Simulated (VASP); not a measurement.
# SiP in VASP: further runs

The runs below take SiP through single point, molecular dynamics, with PBE.

Program: VASP 6.6.1. These are calculated values, not measurements. Logs are shortened: lines on timing, memory, paths and dates and some standing lists are left out, and cuts for length are marked.

### 1 The cell of the first run

The cell holds a disordered packing, 16 atoms: a = 6.224 Å, b = 5.917 Å, c = 5.856 Å, α = 92.24°, β = 91.36°, γ = 90.19°.

### 2 Single point, PBE

INCAR reads:

```
ALGO = Normal
EDIFF = 1E-6
ENCUT = 400
GGA = PE
GGA_COMPAT = F
ISIF = 2
ISMEAR = -1
ISYM = -1
LASPH = T
LCHARG = T
LELF = T
LREAL = Auto
LVHAR = T
LWAVE = F
NBANDS = 50
NELM = 120
PREC = Accurate
SIGMA = 0.05
```

KPOINTS reads:

```
explicit points
1
Reciprocal
  0.25000000   0.25000000   0.25000000 1
```

POSCAR reads:

```
SiP
1.0
    6.2232790000     -0.0106730000     -0.0715470000
   -0.0106730000      5.9163510000     -0.1152730000
   -0.0715470000     -0.1152730000      5.8539670000
Si P
8 8
Direct
    0.6684555293      0.2982150727      0.5346752269
    0.1399180360      0.3788423060      0.6597703753
    0.0687038337      0.9524777064      1.0035407640
    0.2787939009      0.8593497316      0.3547932007
    0.6542482359      0.9239502056      0.8267151165
    0.0413825541      0.5035979078      0.2640541088
    0.7419123716      0.6781110703      0.5161111263
   -0.0313574281      1.0045624451      0.5987152638
    0.9371370259      0.5942125602      0.9032124724
    0.6443292560      0.3523437514      0.9434939668
    0.8464342887      0.1706862406      0.2139852085
    0.6073666283      0.8642963625      0.2144233636
    0.3811262010      0.6826612044      0.6694849563
    0.3579020661      0.1301106778      0.8512969184
    0.3197356375      0.2574897645      0.3405158832
    0.3996369718      0.5412073651      0.1452760877
```

Potentials or basis: VASP PAW PBE potentials, release 64 (Si, P).

Started as:

```bash
cat potpaw_PBE.64/Si/POTCAR potpaw_PBE.64/P/POTCAR > POTCAR
mpirun -np 1 vasp_std > vasp.out
```

OUTCAR:

```text
EDIFF = 1E-6
   ENCUT = 400
   GGA = PE
   ISIF = 2
   ISMEAR = -1
   ISYM = -1
   LASPH = T
   LREAL = Auto
   NELM = 120
   PREC = Accurate

 ion  position               nearest neighbor table
   1  0.668  0.298  0.535-   7 2.30  11 2.31  10 2.41  15 2.43   8 2.59   5 2.85  14 2.91  13 2.99
                             2 3.04   6 3.11
   2  0.140  0.379  0.660-   9 2.28  15 2.29  14 2.31  13 2.34   8 2.46   6 2.52   1 3.04
   3  0.069  0.952  0.004-  11 2.25  14 2.30   9 2.32   8 2.47   4 2.49   5 2.76  15 3.02   6 3.12

   4  0.279  0.859  0.355-  12 2.22  13 2.23  16 2.34  15 2.37   3 2.49   8 2.56   6 2.60
   5  0.654  0.924  0.827-  14 2.22  12 2.34   7 2.36  13 2.36   8 2.45  10 2.60   9 2.68   3 2.76
                             1 2.85  11 2.88
   6  0.041  0.504  0.264-   9 2.28  15 2.31  11 2.32  16 2.36   2 2.52   7 2.60   4 2.60   1 3.11
                             3 3.12
   7  0.742  0.678  0.516-  12 2.26   1 2.30   5 2.36   8 2.42  13 2.44   6 2.60   9 2.61
   8  0.969  0.005  0.599-   7 2.42   5 2.45   2 2.46   3 2.47   4 2.56   1 2.59  11 2.59  14 2.89

   9  0.937  0.594  0.903-   6 2.28   2 2.28   3 2.32  10 2.34   7 2.61   5 2.68
  10  0.644  0.352  0.943-  16 2.23  14 2.25  11 2.30   9 2.34   1 2.41   5 2.60
  11  0.846  0.171  0.214-   3 2.25  10 2.30   1 2.31   6 2.32  12 2.34   8 2.59   5 2.88
  12  0.607  0.864  0.214-   4 2.22   7 2.26  16 2.32   5 2.34  11 2.34
  13  0.381  0.683  0.669-   4 2.23   2 2.34   5 2.36   7 2.44  14 2.82  16 2.94   1 2.99
  14  0.358  0.130  0.851-   5 2.22  10 2.25   3 2.30   2 2.31  13 2.82   8 2.89   1 2.91  16 2.93
                            15 2.95
  15  0.320  0.257  0.341-  16 2.13   2 2.29   6 2.31   4 2.37   1 2.43  14 2.95   3 3.02
  16  0.400  0.541  0.145-  15 2.13  10 2.23  12 2.32   4 2.34   6 2.36  14 2.93  13 2.94

IMPORTANT INFORMATION: All symmetrisations will be switched off!
NOSYMM: (Re-)initialisation of all symmetry stuff for point group C_1.

----------------------------------------------------------------------------------------

                                     Primitive cell

  volume of cell :     215.4240

  direct lattice vectors                    reciprocal lattice vectors
     6.223279000 -0.010673000 -0.071547000     0.160710214  0.000328315  0.001970660
    -0.010673000  5.916351000 -0.115273000     0.000328315  0.169088646  0.003333610
    -0.071547000 -0.115273000  5.853967000     0.001970660  0.003333610  0.170914061

  length of vectors
     6.223699414  5.917483497  5.855538957     0.160722631  0.169121823  0.170957926

  position of ions in fractional coordinates (direct lattice)
     0.668455529  0.298215073  0.534675227
     0.139918036  0.378842306  0.659770375
     0.068703834  0.952477706  0.003540764
     0.278793901  0.859349732  0.354793201
     0.654248236  0.923950206  0.826715116
     0.041382554  0.503597908  0.264054109
[... 8 lines left out ...]
     0.319735638  0.257489765  0.340515883
     0.399636972  0.541207365  0.145276088

  ion indices of the primitive-cell ions
   primitive index   ion index
                 1           1
                 2           2
                 3           3
                 4           4
                 5           5
                 6           6
[... 8 lines left out ...]
                15          15
                16          16

----------------------------------------------------------------------------------------

 KPOINTS: explicit points

Read explicit list of k-points.

 Found      1 k-points:

 Following reciprocal coordinates:
            Coordinates               Weight
  0.250000  0.250000  0.250000      1.000000
   k-points           NKPTS =      1   k-points in BZ     NKDIM =      1   number of bands    NBANDS=     50
   number of dos      NEDOS =    301   number of ions     NIONS =     16
   total plane-waves  NPLWV =  67200
   dimension x,y,z NGX =    42 NGY =   40 NGZ =   40
   dimension x,y,z NGXF=    84 NGYF=   80 NGZF=   80
   ions per type =               8   8
   NGX,Y,Z   is equivalent  to a cutoff of  11.22, 11.24, 11.36 a.u.
   NGXF,Y,Z  is equivalent  to a cutoff of  22.44, 22.48, 22.71 a.u.
 SYSTEM =  unknown system
   PREC   = accura    normal or accurate (medium, high low for compatibility)
   ISTART =      0    job   : 0-new  1-cont  2-samecut
   ICHARG =      2    charge: 1-file 2-atom 10-const
   ISPIN  =      1    spin polarized calculation?
   LNONCOLLINEAR =      F non collinear calculations
   LSORBIT =      F    spin-orbit coupling
   LASPH  =      T    aspherical Exc in radial PAW
   ENCUT  =  400.0 eV  29.40 Ry    5.42 a.u.  10.15  9.65  9.55*2*pi/ulx,y,z
   NELM   =    120;   NELMIN=  2; NELMDL= -5     # of ELM steps
   EDIFF  = 0.1E-05   stopping-criterion for ELM
   LREAL  =      T    real-space projection
   EDIFFG = 0.1E-04   stopping-criterion for IOM
   NSW    =      0    number of steps for IOM
   IBRION =     -1    ionic relax: 0-MD 1-quasi-New 2-CG
   NFREE  =      0    steps in history (QN), initial steepest desc. (CG)
   ISIF   =      2    stress and relaxation
   ISYM   =     -1    0-nonsym 1-usesym 2-fastsym
   POTIM  = 0.5000    time-step for ionic-motion
   TEBEG  =    0.0;   TEEND  =   0.0 temperature during run
   PSTRESS=    0.0 pullay stress
   NELECT =      72.0000    total number of electrons
   NUPDOWN=      -1.0000    fix difference up-down
   EMIN   =  10.00;   EMAX   =-10.00  energy-range for DOS
   EFERMI =   0.00;   METHOD = LEGACY
   ISMEAR =    -1;   SIGMA  =   0.05  broadening in eV -4-tet -1-fermi 0-gaus
   EFERMI_NEDOS =   21; number of points for ismear=-14 and -15
   IALGO  =     38    algorithm
   IMIX   =      4    mixing-type and parameters
     AMIX     =   0.40;   BMIX     =  1.00
     AMIX_MAG =   1.60;   BMIX_MAG =  1.00
  volume/ion in A,a.u.               =      13.46        90.86
  Fermi-wavevector in a.u.,A,eV,Ry     =   1.136112  2.146940 17.561712  1.290749
  Thomas-Fermi vector in A             =   2.272817
   LORBIT       =      0    0 simple, 1 ext, 2 COOP (PROOUT), +10 PAW based schemes
   GGA     = PE    functional components
   LHFCALC =     F    Hartree Fock is set to
   AEXX    =    0.0000 exact exchange contribution
   IVDW    =     0    specifies the selected vdW correction
   LEPSILON=     F    determine dielectric tensor
   LRPA    =     F    only Hartree local field effects (RPA)
 non-spin polarized calculation
  energy-cutoff  :      400.00
  volume of cell :      215.42
 maximum number of plane-waves:      3904
 NGX is ok and might be reduce to    40
   NGX = 21   NGY = 19   NGZ = 19

 number of electron      72.0000002 magnetization

 Free energy of the ion-electron system (eV)
  ---------------------------------------------------
  ext. energy  EPLUGINS =         0.00000000
  ---------------------------------------------------
  free energy    TOTEN  =       -80.25247957 eV

  energy without entropy =      -80.25241698  energy(sigma->0) =      -80.25244827

 E-fermi :  11.0312     XC(G=0): -11.4874

 val. band max:       10.5055153359   @ k =   0.2500   0.2500   0.2500
 cond. band min:      11.5570682806   @ k =   0.2500   0.2500   0.2500
 fundamental gap:      1.0515529447
 Fermi energy:        11.0312123611

 k-point     1 :       0.2500    0.2500    0.2500
  band No.  band energies     occupation
      1      -5.2116      2.00000
      2      -3.8013      2.00000
      3      -3.3184      2.00000
      4      -2.9684      2.00000
      5      -1.5873      2.00000
      6      -1.0912      2.00000
[... 40 lines left out ...]
     47      13.8371      0.00000
     48      14.3700      0.00000
 [bands above 48 left out]

------------------------ aborting loop because EDIFF is reached ----------------------------------------

  FORCE on cell =-STRESS in cart. coord.  units (eV):
  Direction    XX          YY          ZZ          XY          YZ          ZX
  --------------------------------------------------------------------------------------
  -------------------------------------------------------------------------------------
  Total       16.5737631     30.8123992     28.5432696     12.7986612     18.0406715     19.2175340
  in kB      123.2643928    229.1616980    212.2854526     95.1877491    134.1742613    142.9269652
  external PRESSURE =     188.2371811 kB  Pullay stress =       0.0000000 kB

 VOLUME and BASIS-vectors are now :
 -----------------------------------------------------------------------------
  energy-cutoff  :      400.00
  volume of cell :      215.42
      direct lattice vectors                 reciprocal lattice vectors
     6.223279000 -0.010673000 -0.071547000     0.160710214  0.000328315  0.001970660
    -0.010673000  5.916351000 -0.115273000     0.000328315  0.169088646  0.003333610
    -0.071547000 -0.115273000  5.853967000     0.001970660  0.003333610  0.170914061

 POSITION                                       TOTAL-FORCE (eV/Angst)
 -----------------------------------------------------------------------------------
      4.11855      1.69558      3.04777        -0.657319     -0.600765      0.656471
      0.81950      2.16382      3.80859         0.366243     -0.366235      0.233394
      0.41714      5.63405     -0.09398         0.661017     -0.518615     -0.600792
      1.70046      5.04034      1.95794        -1.344815     -0.072716     -0.350192
      4.00256      5.36413      4.68625        -0.030303     -0.082583      0.200864
      0.23327      2.94858      1.48475         0.271200      0.088217      0.093506
[... 8 lines left out ...]
      1.96269      1.48073      1.94081         0.411203     -0.691393      0.828578
      2.47088      3.18096      0.75946         0.044339      1.099639     -0.583552
 -----------------------------------------------------------------------------------
    total drift:                                0.001541     -0.002519     -0.000346

  FREE ENERGIE OF THE ION-ELECTRON SYSTEM (eV)
  ---------------------------------------------------
  free  energy   TOTEN  =       -80.2524795711 eV

  energy  without entropy=      -80.2524169766  energy(sigma->0) =      -80.25244827
```

Wall time 21 s (1 thread of Intel Xeon Platinum 8259CL at 2.50GHz (Skylake/Cascade Lake), shared host); peak memory 0.23 GiB.

What came out:

* Free energy: -80.2525 eV
* Pressure: 18.8 GPa
* Largest force: 1.392 eV/Å

Forces in eV/Å, atoms in the order of the input:
```
Si  -0.657 -0.601  0.656
Si   0.366 -0.366  0.233
Si   0.661 -0.519 -0.601
Si  -1.345 -0.073 -0.350
Si  -0.030 -0.083  0.201
Si   0.271  0.088  0.094
Si   0.116 -0.137  0.029
Si   0.359  1.207  0.066
P   -0.472  0.545 -0.600
P    0.294 -0.856 -0.797
P   -0.048 -0.353  0.331
P    0.244  0.115 -0.872
P    0.106  0.070  0.776
P   -0.321  0.554  0.587
P    0.411 -0.691  0.829
P    0.044  1.100 -0.584
```

Levels at points of the mesh, in eV from the Fermi level:
```
           k point  band 34  band 35  band 36  band 37  band 38  band 39
(0.25, 0.25, 0.25)    -1.34    -1.03    -0.53     0.53     0.81     1.04
```

Caveat: the atoms stand as in a frame of molecular dynamics.

### 3 Single point, PBE

INCAR reads:

```
SYSTEM = SiP
  PREC = Accurate
  ENCUT = 400
  EDIFF = 1E-6
  ISMEAR = -1
  SIGMA = 0.05
  LREAL = Auto
  LASPH = .True.
  NELM = 120
  ALGO = Normal
  ISIF = 2
  LWAVE = .False.
  LCHARG = .False.
  GGA = PE
  ISYM = -1
  NBANDS = 50
  GGA_COMPAT = .False.
```

KPOINTS is that of step 2.

POSCAR reads:

```
SiP
1.0
    6.2232790000     -0.0106730000     -0.0715470000
   -0.0106730000      5.9163510000     -0.1152730000
   -0.0715470000     -0.1152730000      5.8539670000
Si P
8 8
Direct
    0.6116937750      0.3171923909      0.5320926088
    0.1803717890      0.3894818965      0.6516139922
    0.0945998833      0.9392273269      0.9793435613
    0.2816048951      0.8490160661      0.3434844464
    0.6691814266      0.9204534624      0.8185489183
    0.0402105785      0.5090150247      0.2525602955
    0.7614014165      0.6664864272      0.5020620849
   -0.0161421724      1.0557080565      0.5928855955
    0.9347120896      0.6022413732      0.8733195824
    0.6774302967      0.3262015197      0.9214948313
    0.8535463015      0.1446622450      0.2337036284
    0.6126728870      0.8473330263      0.2090475616
    0.3745744986      0.7242216948      0.6995819910
    0.3549581333      0.1392564095      0.8575930977
    0.3081895218      0.2593176527      0.2996447297
    0.4261290859      0.5455398841      0.0951772152
```

Potentials or basis: VASP PAW PBE potentials, release 64 (Si, P).

Started as:

```bash
cat potpaw_PBE.64/Si/POTCAR potpaw_PBE.64/P/POTCAR > POTCAR
mpirun -np 1 vasp_std > vasp.out
```

OUTCAR:

```text
SYSTEM = SiP
   PREC = Accurate
   ENCUT = 400
   EDIFF = 1E-6
   ISMEAR = -1
   LREAL = Auto
   LASPH = .True.
   NELM = 120
   ISIF = 2
   GGA = PE
   ISYM = -1

 ion  position               nearest neighbor table
   1  0.612  0.317  0.532-   7 2.28  10 2.31  15 2.32  11 2.52  14 2.75   8 2.81   2 2.82   5 2.96
                            13 2.97
   2  0.180  0.389  0.652-  14 2.22  13 2.32   8 2.33  15 2.33   9 2.36   6 2.60   1 2.82
   3  0.095  0.939  0.979-  14 2.15   9 2.28  11 2.43   8 2.47   4 2.48  13 2.71   5 2.79  15 2.91
                             6 3.08
   4  0.282  0.849  0.343-  12 2.22  13 2.30  16 2.45  15 2.46   3 2.48   6 2.54   8 2.66
   5  0.669  0.920  0.819-  13 2.25  14 2.36  12 2.38   7 2.42  10 2.45   8 2.53   9 2.53   3 2.79
                            11 2.93   1 2.96
   6  0.040  0.509  0.253-  15 2.25   9 2.39  11 2.44   7 2.46   4 2.54   2 2.60  16 2.60   3 3.08

   7  0.761  0.666  0.502-  12 2.24   1 2.28   5 2.42   9 2.45   6 2.46   8 2.71  13 2.71
   8  0.984  0.056  0.593-  11 2.32   2 2.33   3 2.47   5 2.53   4 2.66   7 2.71  14 2.78   1 2.81
                            15 2.96
   9  0.935  0.602  0.873-   3 2.28  10 2.31   2 2.36   6 2.39   7 2.45   5 2.53
  10  0.677  0.326  0.921-  16 2.27  14 2.30   1 2.31   9 2.31  11 2.40   5 2.45
  11  0.854  0.145  0.234-  12 2.31   8 2.32  10 2.40   3 2.43   6 2.44   1 2.52  15 2.92   5 2.93

  12  0.613  0.847  0.209-  16 2.20   4 2.22   7 2.24  11 2.31   5 2.38
  13  0.375  0.724  0.700-   5 2.25   4 2.30   2 2.32  14 2.59  16 2.60   3 2.71   7 2.71   1 2.97

  14  0.355  0.139  0.858-   3 2.15   2 2.22  10 2.30   5 2.36  13 2.59  15 2.68   1 2.75  16 2.76
                             8 2.78
  15  0.308  0.259  0.300-  16 2.24   6 2.25   1 2.32   2 2.33   4 2.46  14 2.68   3 2.91  11 2.92
                             8 2.96
  16  0.426  0.546  0.095-  12 2.20  15 2.24  10 2.27   4 2.45  13 2.60   6 2.60  14 2.76

IMPORTANT INFORMATION: All symmetrisations will be switched off!
NOSYMM: (Re-)initialisation of all symmetry stuff for point group C_1.

----------------------------------------------------------------------------------------
[... 105 lines left out ...]
   LHFCALC =     F    Hartree Fock is set to
   AEXX    =    0.0000 exact exchange contribution
   IVDW    =     0    specifies the selected vdW correction
   LEPSILON=     F    determine dielectric tensor
   LRPA    =     F    only Hartree local field effects (RPA)
 non-spin polarized calculation
  energy-cutoff  :      400.00
  volume of cell :      215.42
 maximum number of plane-waves:      3904
 NGX is ok and might be reduce to    40
   NGX = 21   NGY = 19   NGZ = 19

 number of electron      71.9999999 magnetization

 Free energy of the ion-electron system (eV)
  ---------------------------------------------------
  ext. energy  EPLUGINS =         0.00000000
  ---------------------------------------------------
  free energy    TOTEN  =       -80.40748125 eV

  energy without entropy =      -80.40717793  energy(sigma->0) =      -80.40732959

 E-fermi :  11.0746     XC(G=0): -11.4888

 val. band max:       10.6361031694   @ k =   0.2500   0.2500   0.2500
 cond. band min:      11.5132131190   @ k =   0.2500   0.2500   0.2500
 fundamental gap:      0.8771099496
 Fermi energy:        11.0746427193

 k-point     1 :       0.2500    0.2500    0.2500
  band No.  band energies     occupation
      1      -5.2080      2.00000
      2      -3.5632      2.00000
      3      -3.4514      2.00000
      4      -3.1005      2.00000
      5      -1.5910      2.00000
      6      -1.1028      2.00000
[... 40 lines left out ...]
     47      14.0834      0.00000
     48      14.4095      0.00000
 [bands above 48 left out]

------------------------ aborting loop because EDIFF is reached ----------------------------------------

  FORCE on cell =-STRESS in cart. coord.  units (eV):
  Direction    XX          YY          ZZ          XY          YZ          ZX
  --------------------------------------------------------------------------------------
  -------------------------------------------------------------------------------------
  Total       17.8305508     29.3160649     27.0670930     18.2279761     17.1438429     23.2880713
  in kB      132.6115262    218.0329796    201.3066539    135.5673060    127.5042597    173.2008570
  external PRESSURE =     183.9837199 kB  Pullay stress =       0.0000000 kB

 VOLUME and BASIS-vectors are now :
 -----------------------------------------------------------------------------
  energy-cutoff  :      400.00
  volume of cell :      215.42
      direct lattice vectors                 reciprocal lattice vectors
     6.223279000 -0.010673000 -0.071547000     0.160710214  0.000328315  0.001970660
    -0.010673000  5.916351000 -0.115273000     0.000328315  0.169088646  0.003333610
    -0.071547000 -0.115273000  5.853967000     0.001970660  0.003333610  0.170914061

 POSITION                                       TOTAL-FORCE (eV/Angst)
 -----------------------------------------------------------------------------------
      3.76529      1.80876      3.03452        -0.287218     -0.947525     -0.155530
      1.07173      2.22727      3.75673        -0.152502      0.808972      0.223197
      0.50863      5.44290      5.61801        -0.768257     -0.436235      0.535175
      1.71887      4.98048      1.89273        -1.137785     -0.344180     -0.363315
      4.09611      5.34423      4.63778         0.474264      0.485653     -0.174657
      0.22674      2.98197      1.41693         0.468449     -0.139740     -0.251860
[... 8 lines left out ...]
      1.89374      1.49638      1.70217         0.119830      0.000937     -0.163276
      2.63929      3.21209      0.46379        -0.467006     -0.182826      0.964923
 -----------------------------------------------------------------------------------
    total drift:                               -0.000737      0.002360      0.005217

  FREE ENERGIE OF THE ION-ELECTRON SYSTEM (eV)
  ---------------------------------------------------
  free  energy   TOTEN  =       -80.4074812542 eV

  energy  without entropy=      -80.4071779308  energy(sigma->0) =      -80.40732959
```

stdout:

```text
POSCAR found type information on POSCAR SiP
 POSCAR found :  2 types and      16 ions
 scaLAPACK will be used
 LDA part: xc-table for (Slater+PW92), standard interpolation
 POSCAR, INCAR and KPOINTS ok, starting setup
 FFT: planning ... GRIDC
 FFT: planning ... GRID_SOFT
 FFT: planning ... GRID
 WAVECAR not read
 entering main loop
```

It took 19 s on 1 thread of Intel Xeon Platinum 8259CL at 2.50GHz (Skylake/Cascade Lake), shared host; peak memory 0.23 GiB.

What came out:

```yaml
Free_energy: -80.4075 eV
Pressure: 18.4 GPa
Largest_force: 1.381 eV/Å
```

Forces in eV/Å, atoms in the order of the input:
```
Si  -0.287 -0.948 -0.156
Si  -0.153  0.809  0.223
Si  -0.768 -0.436  0.535
Si  -1.138 -0.344 -0.363
Si   0.474  0.486 -0.175
Si   0.468 -0.140 -0.252
Si   0.297  0.731  0.121
Si  -0.641 -0.728 -0.209
P    0.261 -0.671  0.362
P    0.251  0.128  0.315
P    0.746  1.026 -0.068
P    0.091  0.368 -0.736
P   -0.577 -0.458 -0.221
P    1.322  0.358 -0.179
P    0.120  0.001 -0.163
P   -0.467 -0.183  0.965
```

Stress tensor (GPa, compression positive):
```
13.26 13.56 17.32
13.56 21.80 12.75
17.32 12.75 20.13
```

Caveat: the atoms stand as in a frame of molecular dynamics.

[end of part 1 of 2]
